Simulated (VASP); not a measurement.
# Si8HO16 (a cell with a defect) in VASP: notebook

Si8HO16 (a cell with a defect) is run at these levels: PBE; tasks: relaxation of the atoms.

All numbers are computed with VASP 6.6.1; they aren't measurements. Logs are shortened: lines on timing, memory, paths and dates and some standing lists are left out, and cuts for length are marked.

## 1. The cell of the first run

The cell holds a defect, 25 atoms: a = 5.908 Å, b = 5.908 Å, c = 5.330 Å, α = 90.00°, β = 90.00°, γ = 90.00°.

## 2. Relaxation of the atoms, PBE

File INCAR:

```
SYSTEM = Si8HO16
PREC = Accurate
ENCUT = 520
EDIFF = 1E-6
ISMEAR = -1
SIGMA = 0.05
LREAL = Auto
LASPH = .TRUE.
NELM = 80
ALGO = Normal
ISIF = 2
LWAVE = .FALSE.
LCHARG = .FALSE.
GGA = PE
IBRION = 2
NSW = 80
EDIFFG = -0.03
NELECT = 128.0
KPAR = 2
```

File KPOINTS:

```
regular mesh
0
G
  2 2 2
  0 0 0
```

File POSCAR:

```
Si8HO16
1.0
   -4.1773000000     -4.1773000000      0.0000000000
    4.1773000000     -4.1773000000      0.0000000000
    0.0000000000      0.0000000000      5.3304000000
Si O H
8 16 1
Direct
    0.5000000000      0.5000000000      0.0000000000
    0.0000000000      0.5000000000      0.2500000000
    0.5000000000      0.5000000000      0.5000000000
    0.0000000000      0.5000000000      0.7500000000
    0.0000000000      0.0000000000      0.0000000000
    0.5000000000      0.0000000000      0.2500000000
    0.0000000000      0.0000000000      0.5000000000
    0.5000000000      0.0000000000      0.7500000000
    0.1941000000      0.5000000000      0.0000000000
    0.0000000000      0.1941000000      0.2500000000
    0.8059000000      0.5000000000      0.0000000000
    0.0000000000      0.8059000000      0.2500000000
    0.1941000000      0.5000000000      0.5000000000
    0.0000000000      0.1941000000      0.7500000000
    0.8059000000      0.5000000000      0.5000000000
    0.0000000000      0.8059000000      0.7500000000
    0.6941000000      0.0000000000      0.0000000000
    0.5000000000      0.6941000000      0.2500000000
    0.3059000000      0.0000000000      0.0000000000
    0.5000000000      0.3059000000      0.2500000000
    0.6941000000      0.0000000000      0.5000000000
    0.5000000000      0.6941000000      0.7500000000
    0.3059000000      0.0000000000      0.5000000000
    0.5000000000      0.3059000000      0.7500000000
    0.6495579000      0.7275744000      0.5064554000
```

Potentials or basis: VASP PAW PBE potentials, release 64 (Si, O, H).

The run is started by

```console
$ cat potpaw_PBE.64/Si/POTCAR potpaw_PBE.64/O/POTCAR potpaw_PBE.64/H/POTCAR > POTCAR
$ mpirun -np 2 vasp_std > vasp.out
```

OUTCAR:

```text
SYSTEM = Si8HO16
   PREC = Accurate
   ENCUT = 520
   EDIFF = 1E-6
   ISMEAR = -1
   LREAL = Auto
   LASPH = .TRUE.
   NELM = 80
   ISIF = 2
   GGA = PE
   IBRION = 2
   NSW = 80
   EDIFFG = -0.03
   NELECT = 128.0

 ion  position               nearest neighbor table
   1  0.500  0.500  0.000-  18 1.76  20 1.76  22 1.76  24 1.76   9 1.81  11 1.81   3 2.67   3 2.67

   2  0.000  0.500  0.250-   9 1.76  11 1.76  13 1.76  15 1.76  10 1.81  12 1.81   4 2.67   4 2.67

   3  0.500  0.500  0.500-  25 1.61  20 1.76  22 1.76  24 1.76  18 1.76  15 1.81  13 1.81   1 2.67
                             1 2.67
   4  0.000  0.500  0.750-   9 1.76  11 1.76  13 1.76  15 1.76  14 1.81  16 1.81   2 2.67   2 2.67

   5  0.000  0.000  0.000-  10 1.76  12 1.76  14 1.76  16 1.76  17 1.81  19 1.81   7 2.67   7 2.67

   6  0.500  0.000  0.250-  17 1.76  19 1.76  21 1.76  23 1.76  18 1.81  20 1.81   8 2.67   8 2.67
[... 5 lines left out ...]
   9  0.194  0.500  0.000-   2 1.76   4 1.76   1 1.81
  10  0.000  0.194  0.250-   5 1.76   7 1.76   2 1.81
  11  0.806  0.500  0.000-   2 1.76   4 1.76   1 1.81
  12  0.000  0.806  0.250-   5 1.76   7 1.76   2 1.81
  13  0.194  0.500  0.500-   2 1.76   4 1.76   3 1.81
  14  0.000  0.194  0.750-   5 1.76   7 1.76   4 1.81
[... 8 lines left out ...]
  23  0.306  0.000  0.500-   6 1.76   8 1.76   7 1.81
  24  0.500  0.306  0.750-   1 1.76   3 1.76   8 1.81
  25  0.650  0.728  0.506-   3 1.61

  LATTYP: Found a simple tetragonal cell.
 ALAT       =     5.9075943141
 C/A-ratio  =     0.9022962168

  Lattice vectors:

 A1 = (  -4.1773000000,  -4.1773000000,   0.0000000000)
 A2 = (   4.1773000000,  -4.1773000000,   0.0000000000)
 A3 = (   0.0000000000,   0.0000000000,   5.3304000000)

Analysis of symmetry for initial positions (statically):
=====================================================================
 Subroutine PRICEL returns:
 Original cell was already a primitive cell.

 Routine SETGRP: Setting up the symmetry group for a
 simple tetragonal supercell.

 Subroutine GETGRP returns: Found  1 space group operations
 (whereof  1 operations were pure point group operations)
 out of a pool of 16 trial point group operations.

The static configuration has the point symmetry C_1 .

Analysis of symmetry for dynamics (positions and initial velocities):
=====================================================================
 Subroutine PRICEL returns:
 Original cell was already a primitive cell.

 Routine SETGRP: Setting up the symmetry group for a
 simple tetragonal supercell.

 Subroutine GETGRP returns: Found  1 space group operations
 (whereof  1 operations were pure point group operations)
 out of a pool of 16 trial point group operations.

The dynamic configuration has the point symmetry C_1 .

 Subroutine INISYM returns: Found  1 space group operations
 (whereof  1 operations are pure point group operations),
 and found     1 'primitive' translations

----------------------------------------------------------------------------------------

                                     Primitive cell

  volume of cell :     186.0292

  direct lattice vectors                    reciprocal lattice vectors
    -4.177300000 -4.177300000  0.000000000    -0.119694540 -0.119694540  0.000000000
     4.177300000 -4.177300000  0.000000000     0.119694540 -0.119694540  0.000000000
     0.000000000  0.000000000  5.330400000     0.000000000  0.000000000  0.187603182

  length of vectors
     5.907594314  5.907594314  5.330400000     0.169273641  0.169273641  0.187603182

  position of ions in fractional coordinates (direct lattice)
     0.500000000  0.500000000  0.000000000
     0.000000000  0.500000000  0.250000000
     0.500000000  0.500000000  0.500000000
     0.000000000  0.500000000  0.750000000
     0.000000000  0.000000000  0.000000000
     0.500000000  0.000000000  0.250000000
[... 17 lines left out ...]
     0.500000000  0.305900000  0.750000000
     0.649557900  0.727574400  0.506455400

  ion indices of the primitive-cell ions
   primitive index   ion index
[... 47 lines left out ...]
   LRPA    =     F    only Hartree local field effects (RPA)
 conjugate gradient relaxation of ions
 non-spin polarized calculation
  energy-cutoff  :      520.00
  volume of cell :      186.03
 maximum number of plane-waves:      5032
 NGX is ok and might be reduce to    48

--------------------------------------- Ionic step        1  -------------------------------------------

 number of electron     127.9999935 magnetization

 Free energy of the ion-electron system (eV)
  ---------------------------------------------------
  ext. energy  EPLUGINS =         0.00000000
  ---------------------------------------------------
  free energy    TOTEN  =      -194.64228890 eV

  energy without entropy =     -194.64228890  energy(sigma->0) =     -194.64228890

------------------------ aborting loop because EDIFF is reached ----------------------------------------

  FORCE on cell =-STRESS in cart. coord.  units (eV):
  Direction    XX          YY          ZZ          XY          YZ          ZX
  --------------------------------------------------------------------------------------
  -------------------------------------------------------------------------------------
  Total       -0.1175030      4.3660576      4.4360814     -0.1643212     -0.3081723     -0.0402407
  in kB       -1.0119948     37.6026902     38.2057703     -1.4152170     -2.6541352     -0.3465730
  external PRESSURE =      24.9321552 kB  Pullay stress =       0.0000000 kB
[... 158 lines left out ...]
  FREE ENERGIE OF THE ION-ELECTRON SYSTEM (eV)
  ---------------------------------------------------
  free  energy   TOTEN  =      -195.4443438437 eV

  energy  without entropy=     -195.4443438436  energy(sigma->0) =     -195.44434384

[... ionic steps 4 to 23 ...]

--------------------------------------- Ionic step       24  -------------------------------------------

 number of electron     127.9999972 magnetization

------------------------ aborting loop because EDIFF is reached ----------------------------------------

  FORCE on cell =-STRESS in cart. coord.  units (eV):
  Direction    XX          YY          ZZ          XY          YZ          ZX
  --------------------------------------------------------------------------------------
  -------------------------------------------------------------------------------------
  Total       -3.3391458      5.8330536      6.1577482      5.6530635     -0.0033155      0.0216254
  in kB      -28.7584076     50.2371994     53.0336330     48.6870341     -0.0285548      0.1862491
  external PRESSURE =      24.8374749 kB  Pullay stress =       0.0000000 kB
[... 103 lines left out ...]
  energy  without entropy=     -197.0603383225  energy(sigma->0) =     -197.06033832

--------------------------------------- Ionic step       26  -------------------------------------------

 number of electron     127.9999973 magnetization

 Free energy of the ion-electron system (eV)
  ---------------------------------------------------
  ext. energy  EPLUGINS =         0.00000000
  ---------------------------------------------------
  free energy    TOTEN  =      -197.06047805 eV

  energy without entropy =     -197.06047805  energy(sigma->0) =     -197.06047805

 E-fermi :   9.3605     XC(G=0): -12.2846

 val. band max:        8.2097464145   @ k =   0.0000   0.0000   0.0000
 cond. band min:      13.8942126764   @ k =   0.0000   0.0000   0.0000
 fundamental gap:      5.6844662620
 Fermi energy:         9.3605119605

 k-point     1 :       0.0000    0.0000    0.0000
  band No.  band energies     occupation
      1     -14.5757      2.00000
      2     -12.9671      2.00000
      3     -12.3475      2.00000
      4     -12.2737      2.00000
      5     -11.6069      2.00000
      6     -11.4082      2.00000
[... 621 lines left out ...]
     75      18.7828      0.00000
     76      18.8191      0.00000
 [bands above 76 left out]

------------------------ aborting loop because EDIFF is reached ----------------------------------------

  FORCE on cell =-STRESS in cart. coord.  units (eV):
  Direction    XX          YY          ZZ          XY          YZ          ZX
  --------------------------------------------------------------------------------------
  -------------------------------------------------------------------------------------
  Total       -3.3653847      5.8689720      6.1336728      5.6490094     -0.0048244      0.0134074
  in kB      -28.9843905     50.5465465     52.8262833     48.6521183     -0.0415498      0.1154709
  external PRESSURE =      24.7961464 kB  Pullay stress =       0.0000000 kB
[... 40 lines left out ...]
  FREE ENERGIE OF THE ION-ELECTRON SYSTEM (eV)
  ---------------------------------------------------
  free  energy   TOTEN  =      -197.0604780464 eV

  energy  without entropy=     -197.0604780464  energy(sigma->0) =     -197.06047805

 reached required accuracy - stopping structural energy minimisation
```

Run time: 22 min. Hardware: 2 MPI ranks of Intel Xeon Platinum 8488C (Sapphire Rapids), shared host; peak memory 0.31 GiB.

Results:

| Quantity | Value |
| --- | --- |
| Free energy | -197.0605 eV |
| Energy gained by relaxing | 96.7 meV/atom |
| Ionic steps | 26 |
| Largest force after relaxing | 0.025 eV/Å |

Forces in eV/Å, atoms in the order of the input:
```
Si  -0.004  0.003 -0.002
Si  -0.010 -0.013  0.001
Si   0.006  0.009  0.003
Si  -0.008 -0.009  0.002
Si  -0.006 -0.010 -0.003
Si   0.007  0.011 -0.013
Si   0.014  0.000  0.006
Si   0.001  0.010  0.013
O    0.003  0.007  0.000
O    0.000  0.001  0.006
O    0.012  0.005  0.001
O   -0.001 -0.003  0.001
O    0.021  0.008  0.001
O    0.003  0.005 -0.002
O   -0.002  0.004 -0.002
O    0.003 -0.002  0.004
O   -0.016 -0.019  0.001
O    0.007 -0.007  0.001
O    0.009  0.002 -0.003
O   -0.006  0.001 -0.005
O   -0.006  0.005 -0.002
O    0.003 -0.007 -0.001
O   -0.012 -0.005  0.002
O   -0.009 -0.005  0.003
H   -0.011  0.011 -0.012
```

Step by step:
```
step  energy change (eV)  largest force (eV/Å)  pressure (GPa)
   1              0.0000                5.9140            2.49
   2              0.6892                8.1059            4.36
   3             -0.8021                2.1448            2.01
   4             -1.3136                2.2396            1.32
   5             -1.3969                2.2382            1.39
   6             -1.6850                2.0639            1.81
   7             -1.8145                2.0108            2.82
   8             -2.0782                1.4818            3.06
   9             -2.2249                1.9255            3.84
  10             -2.3623                0.5437            2.86
  11             -2.3648                0.6622            2.74
  12             -2.3961                0.3802            2.45
  13             -2.3994                0.2500            2.35
  14             -2.4068                0.1746            2.42
  15             -2.4092                0.2414            2.50
  16             -2.4139                0.1052            2.54
  17             -2.4142                0.1035            2.55
  18             -2.4157                0.0759            2.54
  19             -2.4158                0.0762            2.54
  20             -2.4169                0.0613            2.49
  21             -2.4169                0.0577            2.47
  22             -2.4176                0.0571            2.47
  23             -2.4177                0.0640            2.47
  24             -2.4180                0.0319            2.48
  25             -2.4180                0.0356            2.48
  26             -2.4182                0.0253            2.48
```

Final structure:
```yaml
crystal:
  lattice:
    - [-4.17730, -4.17730, 0.00000]
    - [4.17730, -4.17730, 0.00000]
    - [0.00000, 0.00000, 5.33040]
  atoms:
    - { symbol: Si, position: [0.49860, 0.49554, 0.00024] }
    - { symbol: Si, position: [0.99784, 0.49991, 0.24831] }
    - { symbol: Si, position: [0.48814, 0.49147, 0.50020] }
    - { symbol: Si, position: [0.99797, 0.49988, 0.75206] }
    - { symbol: Si, position: [0.99099, 0.99947, 0.00019] }
    - { symbol: Si, position: [0.48962, 0.99657, 0.24155] }
    - { symbol: Si, position: [0.01978, 0.00498, 0.50013] }
    - { symbol: Si, position: [0.48941, 0.99673, 0.75901] }
    - { symbol: O, position: [0.19344, 0.49139, 0.00026] }
    - { symbol: O, position: [0.98918, 0.19429, 0.25305] }
    - { symbol: O, position: [0.80265, 0.50370, 0.00014] }
    - { symbol: O, position: [0.00450, 0.80652, 0.25130] }
    - { symbol: O, position: [0.18943, 0.49201, 0.50014] }
    - { symbol: O, position: [0.98940, 0.19428, 0.74733] }
    - { symbol: O, position: [0.79861, 0.51652, 0.50027] }
    - { symbol: O, position: [0.00466, 0.80650, 0.74904] }
    - { symbol: O, position: [0.68830, 0.99124, 0.00019] }
    - { symbol: O, position: [0.48921, 0.69083, 0.25004] }
    - { symbol: O, position: [0.29659, 0.00410, 0.00033] }
    - { symbol: O, position: [0.50522, 0.29767, 0.25285] }
    - { symbol: O, position: [0.69723, 0.96660, 0.50043] }
    - { symbol: O, position: [0.48908, 0.69087, 0.75040] }
    - { symbol: O, position: [0.31028, 0.00316, 0.50018] }
    - { symbol: O, position: [0.50502, 0.29772, 0.74765] }
    - { symbol: H, position: [0.72440, 0.79563, 0.50117] }
```

Caveat: the k points lie up to 0.59 Å⁻¹ apart; the cell carries a net charge on a neutralising background, which shifts energy and pressure; the cell is charged against a uniform background, so pressure and absolute levels hang on convention.

## 3. Relaxation of the atoms, PBE

File INCAR:

```
  ALGO = Normal
  EDIFF = 1E-6
  EDIFFG = -0.03
  ENCUT = 520
  GGA = PE
  IBRION = 2
  ISIF = 2
  ISMEAR = -1
  KPAR = 2
  LASPH = True
  LCHARG = False
  LREAL = Auto
  LWAVE = False
  NELECT = 128.0
  NELM = 60
  NSW = 80
  PREC = Accurate
  SIGMA = 0.05
```

File KPOINTS:

```
k-points
0
Gamma
  2 2 2
```

Edit POSCAR of step 2 so:

```diff
@@ -32,2 +32,2 @@
     0.5000000000      0.3059000000      0.7500000000
-    0.6495579000      0.7275744000      0.5064554000
+    0.8555696600      0.7651366100      0.4870101500
```

Potentials or basis: VASP PAW PBE potentials, release 64 (Si, O, H).

The run is started by

```console
$ cat potpaw_PBE.64/Si/POTCAR potpaw_PBE.64/O/POTCAR potpaw_PBE.64/H/POTCAR > POTCAR
$ mpirun -np 2 vasp_std > vasp.out
```

It took 22 min on 2 MPI ranks of Intel Xeon Platinum 8488C (Sapphire Rapids), shared host; peak memory 0.33 GiB.

Results (log left out):

```
Free energy                  : -197.0604 eV
Energy gained by relaxing    : 95.4 meV/atom
Ionic steps                  : 28
Largest force after relaxing : 0.028 eV/Å
```

Forces on the atoms (eV/Å):
```
Si   0.003  0.012 -0.005
Si  -0.003  0.006 -0.013
Si  -0.008 -0.009  0.002
Si   0.002  0.001  0.010
Si  -0.006  0.002  0.006
Si  -0.010 -0.004 -0.011
Si   0.005 -0.004  0.001
Si  -0.011 -0.004  0.008
O   -0.001  0.009  0.004
O    0.011  0.003  0.013
O   -0.008 -0.011 -0.002
O    0.001 -0.008  0.004
O   -0.008 -0.010 -0.003
O    0.012 -0.004 -0.013
O    0.017 -0.004  0.003
O   -0.001 -0.010 -0.006
O   -0.001  0.008  0.001
O    0.003  0.004 -0.003
O    0.014  0.007  0.005
O    0.002 -0.009  0.026
O   -0.010  0.006  0.003
O    0.007  0.005  0.003
O    0.014  0.014 -0.001
O    0.002 -0.008 -0.026
H   -0.026  0.008 -0.006
```

Step by step:
```tsv
step	energy change (eV)	largest force (eV/Å)	pressure (GPa)
1	0.0000	5.6699	2.46
2	0.6838	8.0911	4.45
3	-0.7916	2.2497	2.05
4	-1.3411	2.5001	1.47
5	-1.4527	2.4011	1.79
6	-1.6869	2.1206	2.45
7	-1.7192	2.1105	2.95
8	-1.9659	1.5483	2.98
9	-2.1622	1.2587	3.59
10	-2.2672	0.7723	3.16
11	-2.3000	0.7410	2.86
12	-2.3354	0.5019	2.71
13	-2.3421	0.4165	2.63
14	-2.3567	0.3593	2.57
15	-2.3625	0.3518	2.52
16	-2.3729	0.2069	2.68
17	-2.3735	0.2423	2.74
18	-2.3768	0.1542	2.70
19	-2.3771	0.1629	2.68
20	-2.3798	0.1302	2.61
21	-2.3807	0.1504	2.54
22	-2.3831	0.1071	2.51
23	-2.3837	0.0872	2.48
24	-2.3852	0.0581	2.50
25	-2.3852	0.0610	2.50
26	-2.3858	0.0335	2.52
27	-2.3858	0.0359	2.52
28	-2.3861	0.0276	2.47
```

Final structure:
```
Si O H
1.0
    -4.17730   -4.17730    0.00000
     4.17730   -4.17730    0.00000
     0.00000    0.00000    5.33040
Si O H
8 16 1
Direct
  0.50913 0.50028 0.99951
  0.01064 0.50324 0.24074
  0.48038 0.49453 0.49947
  0.01063 0.50311 0.75823
  0.00164 0.00424 0.99942
  0.50231 0.99975 0.24757
  0.01230 0.00818 0.49943
  0.50234 0.99976 0.75135
  0.20359 0.49580 0.99945
  0.99537 0.20201 0.25196
  0.81168 0.50826 0.99950
  0.01103 0.80882 0.24924
  0.18978 0.49660 0.49950
  0.99527 0.20195 0.74695
  0.80289 0.53338 0.49946
  0.01094 0.80879 0.74970
  0.69770 0.99604 0.99948
  0.49566 0.69314 0.25065
  0.30693 0.00808 0.99941
  0.51070 0.30532 0.25217
  0.70172 0.98342 0.49943
  0.49577 0.69313 0.74830
  0.31105 0.00742 0.49948
  0.51077 0.30533 0.74676
  0.77535 0.70456 0.49985
```

Levels at points of the mesh, in eV from the Fermi level:
```csv
k point,band 61,band 62,band 63,band 64,band 65,band 66,band 67,band 68
"(0.00, 0.00, 0.00)",-2.48,-2.00,-1.85,-1.15,4.53,5.68,6.04,6.09
"(0.50, 0.00, 0.00)",-2.59,-2.48,-1.97,-1.74,5.56,5.89,6.46,6.64
"(0.00, 0.50, 0.00)",-2.55,-2.36,-2.03,-1.80,5.70,5.83,6.44,6.72
"(0.50, 0.50, 0.00)",-2.34,-2.19,-1.99,-1.91,6.45,6.59,6.83,6.90
"(0.00, 0.00, 0.50)",-2.46,-2.40,-2.04,-1.74,6.28,6.35,6.95,7.05
"(0.50, 0.00, 0.50)",-2.28,-1.94,-1.91,-1.79,6.45,6.64,6.92,6.99
"(0.00, 0.50, 0.50)",-2.37,-1.98,-1.95,-1.82,6.73,6.85,6.87,6.93
"(0.50, 0.50, 0.50)",-2.42,-2.35,-2.29,-2.23,7.51,7.61,7.72,7.96
```

Caveat: the k points lie up to 0.59 Å⁻¹ apart; the cell carries a net charge on a neutralising background, which shifts energy and pressure; the cell is charged against a uniform background, so pressure and absolute levels hang on convention.
